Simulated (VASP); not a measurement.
# LiH: single point with PBE

LiH:

```xyz
2
Lattice="0.0000 1.9985 1.9985 1.9985 0.0000 1.9985 1.9985 1.9985 0.0000" Properties=species:S:1:pos:R:3 pbc="T T T"
Li    0.0000    0.0000    0.0000
H     1.9985    1.9985    1.9985
```

```
Program                : VASP 6.6.1
Task                   : single point
Functional             : PBE
Potentials or basis    : VASP PAW PBE potentials, release 64 (Li_sv, H)
Cutoff                 : 520 eV
k mesh                 : 10 × 10 × 10
Occupations            : gaussian, width 0.01 eV
Spin                   : no spin polarisation
Dipole correction      : no
Further INCAR settings : ALGO = Normal; EDIFF = 1e-07; NBANDS = 9
```

The band gap on the k mesh is 2.97 eV.

Levels at points of the mesh, in eV from the valence-band top:
```tsv
k point	band 1	band 2	band 3	band 4	band 5
(0.00, 0.00, 0.00)	-44.28	-5.47	16.21	17.98	17.98
(0.50, 0.00, 0.00)	-44.23	-2.65	4.94	13.74	16.58
(0.50, 0.50, 0.00)	-44.22	0.00	2.97	10.86	10.86
```

It took 3.8 s on 1 thread of Intel(R) Xeon(R) Platinum 8488C (Sapphire Rapids), on a shared host, peak memory 0.13 GiB.

 As with any semilocal functional, this PBE gap is likely too small.
